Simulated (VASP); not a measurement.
# TiB2 (P6/mmm) in VASP: further runs

The runs below take TiB2 through electric field gradients, with PBEsol.

Everything below comes from runs of VASP 6.6.1. Logs are shortened: lines on timing, memory, paths and dates and some standing lists are left out, and cuts for length are marked.

### 1 The cell of the first run

It takes space group P6/mmm (No. 191, hexagonal). The conventional cell has a = 3.019 Å, b = 3.019 Å, c = 3.218 Å, α = 90.00°, β = 90.00°, γ = 120.00°. Within 3.3 Å of Ti (site symmetry 6/mmm) lie 12 B at 2.37 Å and 8 Ti at 3.02 to 3.22 Å. Within 2.4 Å of B (site symmetry -6m2) lie 3 B at 1.74 Å and 6 Ti at 2.37 Å.

### 2 Electric field gradients, PBEsol (8.47 Å³/atom)

Input file INCAR:

```
SYSTEM = TiB2
  PREC = Accurate
  ENCUT = 520
  EDIFF = 1E-8
  ISMEAR = -1
  SIGMA = 0.08
  LREAL = .False.
  LASPH = .True.
  NELM = 60
  ALGO = Normal
  ISIF = 2
  LWAVE = .False.
  LCHARG = .False.
  GGA = PS
  LEFG = .True.
  NBANDS = 16
```

Input file KPOINTS:

```
Automatic mesh
0
Gamma
  15 15 13
  0 0 0
```

Input file POSCAR:

```
TiB2
1.0
    3.0190670283      0.0000000000      0.0000000000
   -1.5095335141      2.6145887422      0.0000000000
    0.0000000000      0.0000000000      3.2176025949
Ti B
1 2
Direct
    0.0000000000      0.0000000000      0.0000000000
    0.3333333333      0.6666666667      0.5000000000
    0.6666666667      0.3333333333      0.5000000000
```

Potentials or basis: VASP PAW PBE potentials, release 64 (Ti_sv, B).

Launch:

```bash
$ cat potpaw_PBE.64/Ti_sv/POTCAR potpaw_PBE.64/B/POTCAR > POTCAR
$ mpirun -np 1 vasp_std > vasp.out
```

OUTCAR:

```text
SYSTEM = TiB2
   PREC = Accurate
   ENCUT = 520
   EDIFF = 1E-8
   ISMEAR = -1
   LREAL = .False.
   LASPH = .True.
   NELM = 60
   ISIF = 2
   GGA = PS

 ion  position               nearest neighbor table
   1  0.000  0.000  0.000-   2 2.37   3 2.37   2 2.37   3 2.37   2 2.37   2 2.37   3 2.37   3 2.37
                             3 2.37   3 2.37   2 2.37   2 2.37
   2  0.333  0.667  0.500-   3 1.74   3 1.74   3 1.74   1 2.37   1 2.37   1 2.37   1 2.37   1 2.37
                             1 2.37
   3  0.667  0.333  0.500-   2 1.74   2 1.74   2 1.74   1 2.37   1 2.37   1 2.37   1 2.37   1 2.37
                             1 2.37

  LATTYP: Found a hexagonal cell.
 ALAT       =     3.0190670283
 C/A-ratio  =     1.0657605693

  Lattice vectors:

 A1 = (   3.0190670283,   0.0000000000,   0.0000000000)
 A2 = (  -1.5095335141,   2.6145887422,   0.0000000000)
 A3 = (   0.0000000000,   0.0000000000,   3.2176025949)

Analysis of symmetry for initial positions (statically):
=====================================================================
 Subroutine PRICEL returns:
 Original cell was already a primitive cell.

 Routine SETGRP: Setting up the symmetry group for a
 hexagonal supercell.

 Subroutine GETGRP returns: Found 24 space group operations
 (whereof 24 operations were pure point group operations)
 out of a pool of 24 trial point group operations.

The static configuration has the point symmetry D_6h.

Analysis of symmetry for dynamics (positions and initial velocities):
=====================================================================
 Subroutine PRICEL returns:
 Original cell was already a primitive cell.

 Routine SETGRP: Setting up the symmetry group for a
 hexagonal supercell.

 Subroutine GETGRP returns: Found 24 space group operations
 (whereof 24 operations were pure point group operations)
 out of a pool of 24 trial point group operations.

The dynamic configuration has the point symmetry D_6h.

 Subroutine INISYM returns: Found 24 space group operations
 (whereof 24 operations are pure point group operations),
 and found     1 'primitive' translations

----------------------------------------------------------------------------------------

                                     Primitive cell

  volume of cell :      25.3985
[... 135 lines left out ...]
  free energy    TOTEN  =       -25.79242911 eV

  energy without entropy =      -25.78447820  energy(sigma->0) =      -25.78845366

 E-fermi :  10.0286     XC(G=0): -12.9206

 val. band max:       10.0067290182   @ k =   0.0000   0.0000   0.3846
 cond. band min:      10.0293949931   @ k =   0.2000   0.2000   0.0769
 fundamental gap:      0.0226659749
 Fermi energy:        10.0285575166

 k-point     1 :       0.0000    0.0000    0.0000
  band No.  band energies     occupation
      1     -46.6586      2.00000
      2     -23.1223      2.00000
      3     -22.7918      2.00000
      4     -22.7918      2.00000
      5      -3.5086      2.00000
      6       7.4022      2.00000
[... 433 lines left out ...]
      3     -23.0430      2.00000
      4     -22.9846      2.00000
      5       1.1404      2.00000
      6       1.1946      2.00000
[... 8 lines left out ...]
     15      18.8664      0.00000
     16      20.1020      0.00000

 [... further k-points ...]

------------------------ aborting loop because EDIFF is reached ----------------------------------------

  FORCE on cell =-STRESS in cart. coord.  units (eV):
  Direction    XX          YY          ZZ          XY          YZ          ZX
  --------------------------------------------------------------------------------------
  -------------------------------------------------------------------------------------
  Total       -0.1677077     -0.1677077     -0.7273029     -0.0000000      0.0000000     -0.0000000
  in kB      -10.5792507    -10.5792507    -45.8793602     -0.0000000      0.0000000     -0.0000000
  external PRESSURE =     -22.3459539 kB  Pullay stress =       0.0000000 kB

 VOLUME and BASIS-vectors are now :
 -----------------------------------------------------------------------------
  energy-cutoff  :      520.00
  volume of cell :       25.40
      direct lattice vectors                 reciprocal lattice vectors
     3.019067028  0.000000000  0.000000000     0.331228154  0.191234664  0.000000000
    -1.509533514  2.614588742  0.000000000     0.000000000  0.382469328  0.000000000
     0.000000000  0.000000000  3.217602595     0.000000000  0.000000000  0.310790401

 POSITION                                       TOTAL-FORCE (eV/Angst)
 -----------------------------------------------------------------------------------
      0.00000      0.00000      0.00000         0.000000      0.000000      0.000000
     -0.00000      1.74306      1.60880         0.000000     -0.000000      0.000000
      1.50953      0.87153      1.60880        -0.000000      0.000000      0.000000
 -----------------------------------------------------------------------------------
    total drift:                               -0.000000      0.000000      0.000000

  FREE ENERGIE OF THE ION-ELECTRON SYSTEM (eV)
  ---------------------------------------------------
  free  energy   TOTEN  =       -25.7924291107 eV

  energy  without entropy=      -25.7844782011  energy(sigma->0) =      -25.78845366

 Electric field gradients (V/A^2)
---------------------------------------------------------------------
 ion       V_xx      V_yy      V_zz      V_xy      V_xz      V_yz
---------------------------------------------------------------------
   1      -9.386    -9.388    18.774    -0.001     0.000     0.000
   2      -2.328    -2.328     4.655     0.000     0.000    -0.000
   3      -2.328    -2.328     4.655     0.000     0.000     0.000
---------------------------------------------------------------------

 Electric field gradients after diagonalization (V/A^2)
 (convention: |V_zz| > |V_xx| > |V_yy|)
----------------------------------------------------------------------
 ion       V_xx      V_yy      V_zz     asymmetry (V_yy - V_xx)/ V_zz
----------------------------------------------------------------------
   1      -9.388    -9.386    18.774       0.000
   2      -2.328    -2.328     4.655       0.000
   3      -2.328    -2.328     4.655       0.000
----------------------------------------------------------------------

           NMR quadrupolar parameters

 Cq : quadrupolar parameter    Cq=e*Q*V_zz/h
 eta: asymmetry parameters     (V_yy - V_xx)/ V_zz
 Q  : nuclear electric quadrupole moment in mb (millibarn)
----------------------------------------------------------------------
 ion       Cq(MHz)       eta       Q (mb)
----------------------------------------------------------------------
   1       0.045       0.000       1.000
   2       0.011       0.000       1.000
   3       0.011       0.000       1.000
----------------------------------------------------------------------
```

OSZICAR:

```text
N       E                     dE             d eps       ncg     rms          rms(c)
DAV:   1     0.120013964808E+03    0.12001E+03   -0.89820E+03  6056   0.129E+03
DAV:   2    -0.239045013777E+02   -0.14392E+03   -0.13892E+03  6568   0.341E+02
DAV:   3    -0.307135430471E+02   -0.68090E+01   -0.67573E+01  8736   0.725E+01
DAV:   4    -0.308788686429E+02   -0.16533E+00   -0.16524E+00  7376   0.100E+01
DAV:   5    -0.308830096395E+02   -0.41410E-02   -0.41409E-02  8688   0.137E+00    0.172E+01
DAV:   6    -0.257992979613E+02    0.50837E+01   -0.19984E+01  8640   0.489E+01    0.384E+00
DAV:   7    -0.257931738419E+02    0.61241E-02   -0.99585E-01  6488   0.113E+01    0.346E+00
DAV:   8    -0.257951289544E+02   -0.19551E-02   -0.82740E-02  9864   0.242E+00    0.665E-01
DAV:   9    -0.257927607040E+02    0.23683E-02   -0.31973E-02  7488   0.226E+00    0.223E-01
DAV:  10    -0.257924285816E+02    0.33212E-03   -0.24575E-03  7808   0.610E-01    0.692E-02
DAV:  11    -0.257924488875E+02   -0.20306E-04   -0.29813E-04  8552   0.182E-01    0.559E-02
DAV:  12    -0.257924294833E+02    0.19404E-04   -0.90447E-05  7152   0.121E-01    0.103E-02
DAV:  13    -0.257924292960E+02    0.18727E-06   -0.48052E-06  7456   0.218E-02    0.202E-03
DAV:  14    -0.257924290420E+02    0.25397E-06   -0.28252E-07  7504   0.514E-03    0.639E-04
DAV:  15    -0.257924291204E+02   -0.78366E-07   -0.42260E-08  7864   0.147E-03    0.501E-04
DAV:  16    -0.257924291107E+02    0.97205E-08   -0.27633E-09  3736   0.468E-04
   1 F= -.25792429E+02 E0= -.25788454E+02  d E =-.795091E-02
```

Wall time 44 s (1 thread of Intel Xeon Platinum 8488C (Sapphire Rapids), shared host); peak memory 0.19 GiB.

What came out:

```yaml
Free_energy: -25.7924 eV
Pressure: -2.2 GPa
Band_gap_on_the_k_mesh: zero (bands 9 and 10 overlap by 0.47 eV)
Largest_electric_field_gradient_by_atom: Ti +18.8; B +4.7 V/Å²
```

Electric field gradients, principal values (V/Å²):
```
atom   least  middle  greatest (by size)
1 Ti  -9.386  -9.388              18.774
 2 B  -2.328  -2.328               4.655
 3 B  -2.328  -2.328               4.655
```

Caveat: without QUAD_EFG the Cq values of the log hold for a quadrupole moment of 1 mb, not for the nuclei; the PAW data sets were made with another functional, which shifts forces and pressure a little.

### 3 Electric field gradients, PBEsol

This run uses another cell than the first one, of 8.55 Å³/atom.

Input file INCAR:

```
SYSTEM = TiB2
PREC = Accurate
ENCUT = 520
EDIFF = 1E-8
ISMEAR = -1
SIGMA = 0.08
LREAL = .False.
LASPH = .True.
NELM = 80
ALGO = Normal
ISIF = 2
LWAVE = .False.
LCHARG = .False.
GGA = PS
LEFG = .True.
NBANDS = 16
```

KPOINTS is that of step 2.

Input file POSCAR:

```
TiB2
1.0
    3.0291982016      0.0000000000      0.0000000000
   -1.5145991008      2.6233625957      0.0000000000
    0.0000000000      0.0000000000      3.2284000000
Ti B
1 2
Direct
    0.0000000000      0.0000000000      0.0000000000
    0.3333333333      0.6666666667      0.5000000000
    0.6666666667      0.3333333333      0.5000000000
```

Potentials or basis: VASP PAW PBE potentials, release 64 (Ti_sv, B).

Launch:

```bash
$ cat potpaw_PBE.64/Ti_sv/POTCAR potpaw_PBE.64/B/POTCAR > POTCAR
$ mpirun -np 1 vasp_std > vasp.out
```

OUTCAR:

```text
SYSTEM = TiB2
   PREC = Accurate
   ENCUT = 520
   EDIFF = 1E-8
   ISMEAR = -1
   LREAL = .False.
   LASPH = .True.
   NELM = 80
   ISIF = 2
   GGA = PS

 ion  position               nearest neighbor table
   1  0.000  0.000  0.000-   2 2.38   3 2.38   2 2.38   3 2.38   3 2.38   3 2.38   2 2.38   2 2.38
                             3 2.38   3 2.38   2 2.38   2 2.38
   2  0.333  0.667  0.500-   3 1.75   3 1.75   3 1.75   1 2.38   1 2.38   1 2.38   1 2.38   1 2.38
                             1 2.38
   3  0.667  0.333  0.500-   2 1.75   2 1.75   2 1.75   1 2.38   1 2.38   1 2.38   1 2.38   1 2.38
                             1 2.38

  LATTYP: Found a hexagonal cell.
[... 685 lines left out ...]
 ion       V_xx      V_yy      V_zz      V_xy      V_xz      V_yz
---------------------------------------------------------------------
   1      -9.326    -9.328    18.654    -0.001     0.000     0.000
   2      -2.326    -2.326     4.653     0.000     0.000    -0.000
   3      -2.326    -2.326     4.653     0.000     0.000     0.000
---------------------------------------------------------------------

 Electric field gradients after diagonalization (V/A^2)
 (convention: |V_zz| > |V_xx| > |V_yy|)
----------------------------------------------------------------------
 ion       V_xx      V_yy      V_zz     asymmetry (V_yy - V_xx)/ V_zz
----------------------------------------------------------------------
   1      -9.328    -9.325    18.654       0.000
   2      -2.326    -2.326     4.653       0.000
   3      -2.326    -2.326     4.653       0.000
----------------------------------------------------------------------

           NMR quadrupolar parameters

 Cq : quadrupolar parameter    Cq=e*Q*V_zz/h
 eta: asymmetry parameters     (V_yy - V_xx)/ V_zz
 Q  : nuclear electric quadrupole moment in mb (millibarn)
----------------------------------------------------------------------
 ion       Cq(MHz)       eta       Q (mb)
----------------------------------------------------------------------
   1       0.045       0.000       1.000
   2       0.011       0.000       1.000
   3       0.011       0.000       1.000
----------------------------------------------------------------------
```

stdout:

```text
POSCAR found type information on POSCAR TiB
 POSCAR found :  2 types and       3 ions
 scaLAPACK will be used
 -----------------------------------------------------------------------------
|                                                                             |
|                                                                             |
|     You enforced a specific xc type in the INCAR file but a different       |
|     I HOPE YOU KNOW WHAT YOU ARE DOING!                                     |
|                                                                             |
 -----------------------------------------------------------------------------

 LDA part: xc-table for (Slater+PW92), standard interpolation
 POSCAR, INCAR and KPOINTS ok, starting setup
 FFT: planning ... GRIDC
 FFT: planning ... GRID_SOFT
 FFT: planning ... GRID
 WAVECAR not read
 entering main loop
ion   1

ion   2

ion   3
```

Wall time 45 s (1 thread of Intel Xeon Platinum 8488C (Sapphire Rapids), shared host); peak memory 0.2 GiB.

What came out:

| Item | Value |
| --- | --- |
| Free energy | -25.7870 eV |
| Pressure | -4.8 GPa |
| Band gap on the k mesh | zero (bands 9 and 10 overlap by 0.46 eV) |
| Largest electric field gradient by atom | Ti +18.7; B +4.7 V/Å² |

Stress tensor (GPa, compression positive):
```
-3.80  0.00  0.00
 0.00 -3.80  0.00
 0.00  0.00 -6.73
```

Levels at points of the mesh, in eV from the Fermi level:
| k point | band 5 | band 6 | band 7 | band 8 | band 9 | band 10 | band 11 | band 12 | band 13 | band 14 |
| --- | --- | --- | --- | --- | --- | --- | --- | --- | --- | --- |
| (0.00, 0.00, 0.00) | -13.48 | -2.60 | -2.60 | -2.32 | -2.16 | 1.88 | 1.88 | 3.67 | 3.67 | 5.75 |

Electric field gradients, principal values (V/Å²):
```csv
atom,least,middle,greatest (by size)
1 Ti,-9.325,-9.328,18.654
2 B,-2.326,-2.326,4.653
3 B,-2.326,-2.326,4.653
```

Caveat: the cell stands under tension; without QUAD_EFG the Cq values of the log hold for a quadrupole moment of 1 mb, not for the nuclei; the PAW data sets were made with another functional, which shifts forces and pressure a little.

(Continued in part 2 of 3.)

The gap in the log of VASP goes by the Fermi energy; the results here count the filled bands.